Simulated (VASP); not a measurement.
# ReSnCl3 (Pm-3m) in VASP: single point with PBE

Aim: the single point of ReSnCl3 with PBE.

All numbers are computed with VASP 6.6.1; they aren't measurements. Logs are shortened: lines on timing, memory, paths and dates and some standing lists are left out, and cuts for length are marked.

## (1) The cell of the first run

The structure is cubic, space group Pm-3m (No. 221). The conventional cell has a = 4.897 Å, b = 4.897 Å, c = 4.897 Å, α = 90.00°, β = 90.00°, γ = 90.00°. Re (site symmetry m-3m) has 6 Cl at 2.45 Å within 3.2 Å. Within 4.6 Å of Sn (site symmetry m-3m) lie 12 Cl at 3.46 Å and 8 Re at 4.24 Å. Within 3.2 Å of Cl (site symmetry 4/mmm) lie 2 Re at 2.45 Å.

## (2) Single point, PBE, collinear spin

File INCAR:

```
ALGO = Normal ; EDIFF = 1E-6
ENCUT = 520 ; GGA = PE
ISIF = 2 ; ISMEAR = 0
ISPIN = 2 ; LASPH = True
LCHARG = True ; LELF = True
LMAXMIX = 4 ; LORBIT = 11
LREAL = False ; LVHAR = True
LWAVE = False ; MAGMOM = 1.4 0.31 0 0 0
NBANDS = 33 ; NELM = 150
PREC = Accurate ; SIGMA = 0.1
```

File KPOINTS:

```
k-points
0
Gamma
  8 8 8
```

File POSCAR:

```
ReSnCl3
1.0
    4.8973798120      0.0000000000      0.0000000000
    0.0000000000      4.8973798120      0.0000000000
    0.0000000000      0.0000000000      4.8973798120
Re Sn Cl
1 1 3
Direct
    0.0000000000      0.0000000000      0.0000000000
    0.5000000000      0.5000000000      0.5000000000
    0.5000000000      0.0000000000      0.0000000000
    0.0000000000      0.5000000000      0.0000000000
    0.0000000000      0.0000000000      0.5000000000
```

Potentials or basis: VASP PAW PBE potentials, release 64 (Re, Sn_d, Cl).

Run with:

```
cat potpaw_PBE.64/Re/POTCAR potpaw_PBE.64/Sn_d/POTCAR potpaw_PBE.64/Cl/POTCAR > POTCAR
mpirun -np 1 vasp_std > vasp.out
```

OUTCAR:

```text
EDIFF = 1E-6
   ENCUT = 520
   GGA = PE
   ISIF = 2
   ISMEAR = 0
   ISPIN = 2
   LASPH = True
   LORBIT = 11
   LREAL = False
   NELM = 150
   PREC = Accurate

 ion  position               nearest neighbor table
   1  0.000  0.000  0.000-   3 2.45   4 2.45   5 2.45   5 2.45   4 2.45   3 2.45
   2  0.500  0.500  0.500-
   3  0.500  0.000  0.000-   1 2.45   1 2.45
   4  0.000  0.500  0.000-   1 2.45   1 2.45
   5  0.000  0.000  0.500-   1 2.45   1 2.45

  LATTYP: Found a simple cubic cell.
 ALAT       =     4.8973798120

  Lattice vectors:

 A1 = (   4.8973798120,   0.0000000000,   0.0000000000)
 A2 = (   0.0000000000,   4.8973798120,   0.0000000000)
 A3 = (   0.0000000000,   0.0000000000,   4.8973798120)

Analysis of symmetry for initial positions (statically):
=====================================================================
 Subroutine PRICEL returns:
 Original cell was already a primitive cell.

 Routine SETGRP: Setting up the symmetry group for a
 simple cubic supercell.

 Subroutine GETGRP returns: Found 48 space group operations
 (whereof 48 operations were pure point group operations)
 out of a pool of 48 trial point group operations.

The static configuration has the point symmetry O_h .

Analysis of symmetry for dynamics (positions and initial velocities):
=====================================================================
 Subroutine PRICEL returns:
 Original cell was already a primitive cell.

 Routine SETGRP: Setting up the symmetry group for a
 simple cubic supercell.

 Subroutine GETGRP returns: Found 48 space group operations
 (whereof 48 operations were pure point group operations)
 out of a pool of 48 trial point group operations.

The dynamic configuration has the point symmetry O_h .

Analysis of structural, dynamic, and magnetic symmetry:
=====================================================================
 Subroutine PRICEL returns:
 Original cell was already a primitive cell.

 Routine SETGRP: Setting up the symmetry group for a
 simple cubic supercell.

 Subroutine GETGRP returns: Found 48 space group operations
 (whereof 48 operations were pure point group operations)
 out of a pool of 48 trial point group operations.

The overall configuration has the point symmetry O_h .

 Subroutine INISYM returns: Found 48 space group operations
 (whereof 48 operations are pure point group operations),
 and found     1 'primitive' translations

[... 124 lines left out ...]
   LORBIT       =     11    0 simple, 1 ext, 2 COOP (PROOUT), +10 PAW based schemes
   GGA     = PE    functional components
   LHFCALC =     F    Hartree Fock is set to
   AEXX    =    0.0000 exact exchange contribution
   IVDW    =     0    specifies the selected vdW correction
   LEPSILON=     F    determine dielectric tensor
   LRPA    =     F    only Hartree local field effects (RPA)
 spin polarized calculation
 Gauss-broadening in eV      SIGMA  =   0.10
  energy-cutoff  :      520.00
  volume of cell :      117.46
 maximum number of plane-waves:      3184
   NGX = 19   NGY = 19   NGZ = 19

 number of electron      42.0000011 magnetization       2.0425797

 Free energy of the ion-electron system (eV)
  ---------------------------------------------------
  ext. energy  EPLUGINS =         0.00000000
  ---------------------------------------------------
  free energy    TOTEN  =       -20.16284664 eV

  energy without entropy =      -20.14128883  energy(sigma->0) =      -20.15206773

 E-fermi :   5.6552     XC(G=0):  -9.6858

 val. band max:        5.6252596119   @ k =   0.5000   0.5000   0.1250
 cond. band min:       5.6698242823   @ k =   0.3750   0.3750   0.0000
 fundamental gap:      0.0445646704
 Fermi energy:         5.6552106939

 spin component 1

 k-point     1 :       0.0000    0.0000    0.0000
  band No.  band energies     occupation
      1     -17.2123      1.00000
      2     -17.2123      1.00000
      3     -17.2083      1.00000
      4     -17.2083      1.00000
      5     -17.2083      1.00000
      6     -12.2671      1.00000
[... 853 lines left out ...]
     32      13.8440      0.00000
     33      13.8894      0.00000

 [... further k-points ...]

 spin component 2

 k-point     1 :       0.0000    0.0000    0.0000
  band No.  band energies     occupation
      1     -17.2505      1.00000
      2     -17.2505      1.00000
      3     -17.2478      1.00000
      4     -17.2478      1.00000
      5     -17.2478      1.00000
      6     -12.1668      1.00000
[... 853 lines left out ...]
     32      13.8107      0.00000
     33      13.9223      0.00000

 [... further k-points ...]
[... 5 lines left out ...]
  --------------------------------------------------------------------------------------
  -------------------------------------------------------------------------------------
  Total        0.1473839      0.1473839      0.1473839      0.0000000     -0.0000000      0.0000000
  in kB        2.0103393      2.0103393      2.0103393      0.0000000     -0.0000000      0.0000000
  external PRESSURE =       2.0103393 kB  Pullay stress =       0.0000000 kB

 VOLUME and BASIS-vectors are now :
 -----------------------------------------------------------------------------
  energy-cutoff  :      520.00
  volume of cell :      117.46
      direct lattice vectors                 reciprocal lattice vectors
     4.897379812  0.000000000  0.000000000     0.204190820  0.000000000  0.000000000
     0.000000000  4.897379812  0.000000000     0.000000000  0.204190820  0.000000000
     0.000000000  0.000000000  4.897379812     0.000000000  0.000000000  0.204190820

 POSITION                                       TOTAL-FORCE (eV/Angst)
 -----------------------------------------------------------------------------------
      0.00000      0.00000      0.00000         0.000000      0.000000      0.000000
      2.44869      2.44869      2.44869         0.000000      0.000000      0.000000
      2.44869      0.00000      0.00000         0.000000      0.000000      0.000000
      0.00000      2.44869      0.00000         0.000000      0.000000      0.000000
      0.00000      0.00000      2.44869         0.000000      0.000000      0.000000
 -----------------------------------------------------------------------------------
    total drift:                                0.000000      0.000000      0.000000

  FREE ENERGIE OF THE ION-ELECTRON SYSTEM (eV)
  ---------------------------------------------------
  free  energy   TOTEN  =       -20.1628466363 eV

  energy  without entropy=      -20.1412888283  energy(sigma->0) =      -20.15206773

 total charge

# of ion       s       p       d       tot
------------------------------------------
    1        0.377   0.356   4.935   5.668
    2        1.411   0.542   9.941  11.894
    3        1.604   3.473   0.000   5.077
    4        1.604   3.473   0.000   5.077
    5        1.604   3.473   0.000   5.077
--------------------------------------------------
tot          6.599  11.317  14.876  32.792

 magnetization (x)

# of ion       s       p       d       tot
------------------------------------------
    1        0.058   0.022   2.018   2.099
    2       -0.000  -0.169  -0.000  -0.170
    3        0.009   0.028   0.000   0.036
    4        0.009   0.028   0.000   0.036
    5        0.009   0.028   0.000   0.036
--------------------------------------------------
tot          0.084  -0.064   2.018   2.037
```

Run time: 9.1 min. Hardware: 1 thread of Intel Xeon 8481C, shared host; peak memory 0.38 GiB.

What came out:

- Free energy: -20.1628 eV
- Pressure: 0.2 GPa
- Net moment: 2.04 μB per cell
- Site moments: Re +2.10; Sn -0.17; Cl +0.04 μB
- Valence electrons inside the program's atomic spheres: Re 5.67; Sn 11.89; Cl 5.08

Levels at points of the mesh, in eV from the Fermi level:
Spin up:
```csv
k point,band 19,band 20,band 21,band 22,band 23,band 24,band 25,band 26
"(0.00, 0.00, 0.00)",-2.46,-2.46,-2.46,-1.10,-1.10,0.82,1.69,1.69
"(0.50, 0.00, 0.00)",-2.43,-1.09,-0.89,-0.89,-0.55,-0.19,0.93,0.93
"(0.50, 0.50, 0.00)",-0.87,-0.87,-0.73,-0.22,0.09,0.70,0.70,3.75
"(0.50, 0.50, 0.50)",-0.54,-0.54,-0.54,1.77,1.77,1.77,3.75,3.75
```
Spin down:
| k point | band 17 | band 18 | band 19 | band 20 | band 21 | band 22 | band 23 | band 24 |
| --- | --- | --- | --- | --- | --- | --- | --- | --- |
| (0.00, 0.00, 0.00) | -4.46 | -4.46 | -1.25 | -1.25 | -1.25 | 0.20 | 0.20 | 1.42 |
| (0.50, 0.00, 0.00) | -4.41 | -4.12 | -1.20 | -0.80 | 0.21 | 0.30 | 0.30 | 0.69 |
| (0.50, 0.50, 0.00) | -5.16 | -3.76 | -0.19 | 0.33 | 0.33 | 0.48 | 0.48 | 0.51 |
| (0.50, 0.50, 0.50) | -3.75 | -3.75 | 0.48 | 0.48 | 0.48 | 1.85 | 1.85 | 1.85 |

Caveat: spin-orbit coupling is left out, which moves the levels of the heavy elements.
